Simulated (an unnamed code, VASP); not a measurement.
Nb3C2 in VASP and in the unnamed code

```
CELL_PARAMETERS angstrom
4.12010 0.00000 0.00000
-0.15260 4.36425 0.00000
-0.22330 -1.38606 8.68867
ATOMIC_POSITIONS crystal
Nb 0.53329 0.89805 0.96463
Nb 0.55053 0.14591 0.60630
Nb 0.04356 0.40793 0.02213
Nb 0.06715 0.56038 0.49080
Nb 0.02849 0.89560 0.76181
Nb 0.06187 0.98617 0.25498
C 0.03272 0.90155 0.00883
C 0.05077 0.07238 0.51485
C 0.55205 0.64255 0.62052
C 0.07957 0.48948 0.25515
```

Change from the starting cell: the structure that the rattled cell fell into.

Alike in both runs: task single point; functional PBE; k mesh 4 × 4 × 2; occupations gaussian, width 0.1 eV; no spin polarisation.

|  | VASP | unnamed code |
| --- | --- | --- |
| version | VASP 6.6.1 | unnamed code |
| potentials or method | VASP PAW PBE potentials, release 64 (Nb_sv, C) | scalar-relativistic, plane waves, PAW |
| plane-wave cutoff (eV) | 520 | 420 |
| valence electrons in the cell | 94 | 94 |

The unnamed code gave:

| Item | Value |
| --- | --- |
| gap on the k mesh at the Fermi level (eV) | none |
| pressure (GPa) | 1.4 |
| traceless stress, the component that is largest in VASP (GPa) | -0.43 |
| rms of the force components (eV/Å) | 0.219 |

Problem. Which values does VASP return?

Solution. gap on the k mesh at the Fermi level (eV): none; pressure (GPa): 1.1; traceless stress, the component that is largest in VASP (GPa): -0.41; rms of the force components (eV/Å): 0.220.

Atom by atom the forces differ by 0.004 eV/Å (rms over components). A gap of «none» marks a metal or a gap that the smearing closes. The functional is the same, so the differences come from potentials, cutoffs and numerics.

The k mesh is coarse, so the values compare programs but aren't converged.

How long it took:

- unnamed code: 12 s of wall time on 1 thread of an Intel Xeon Platinum 8488C (Sapphire Rapids), started by `dft run input.yaml --threads 1 --pin off --max-ram 2560MiB --backend cpu --events-out ev --progress --plain --runs-dir out`.

Each time is that of a single run on a host shared with other jobs, which can slow it. A time includes anything else that the run computed. The unnamed code was a development build.
